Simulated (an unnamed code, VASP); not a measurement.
# One calculation of HfC5, two programs

```
Hf C
1.0
    -2.90889    2.20392    3.19977
     2.90889   -2.20392    3.19977
     2.90889    2.20392   -3.19977
Hf C
1 5
Cartesian
  0.0000 0.0000 3.1998
  2.2504 0.0000 3.1998
  0.6585 2.2039 0.0000
  0.0000 2.2039 1.8721
  2.9089 0.0000 1.3277
  2.9089 0.0000 0.0000
```

Alike in both runs: functional PBE; k mesh 4 × 4 × 4; occupations gaussian, width 0.1 eV; no spin polarisation.

The unnamed code relaxed the structure, and its values are those at the end. VASP's run is a single point on that final structure, the one shown.

|  | VASP | unnamed code |
| --- | --- | --- |
| version | VASP 6.6.1 | unnamed code |
| potentials or method | VASP PAW PBE potentials, release 64 (Hf_pv, C) | scalar-relativistic, plane waves, PAW |
| plane-wave cutoff (eV) | 520 | 420 |
| valence electrons in the cell | 30 | 46 |

The unnamed code gave:

| Property | Result |
| --- | --- |
| gap on the k mesh at the Fermi level (eV) | none |
| pressure (GPa) | 0.0 |
| rms of the force components (eV/Å) | 0.000 |

Task: Estimate VASP's values.

Result: gap on the k mesh at the Fermi level (eV): none; pressure (GPa): -0.3; rms of the force components (eV/Å): 0.040.

A gap of «none» marks a metal or a gap that the smearing closes. The functional is the same, so the differences come from potentials, cutoffs and numerics. VASP's potentials hold 30 valence electrons a cell and the unnamed code's 46, so a difference there can come from the potentials and not from the codes.

The k mesh is coarse, so the values compare programs but aren't converged. Spin-orbit coupling is off throughout.

Run times:

- unnamed code: 38 s of wall time on 1 thread of an Intel Xeon Platinum 8488C (Sapphire Rapids), started by `dft run input.yaml --threads 1 --pin off --max-ram 2560MiB --backend cpu --events-out ev --progress --plain --runs-dir out`.

Each time is that of a single run on a shared host, so it is rough. The unnamed code's time covers its whole relaxation, of 15 steps. The unnamed code was a development build.
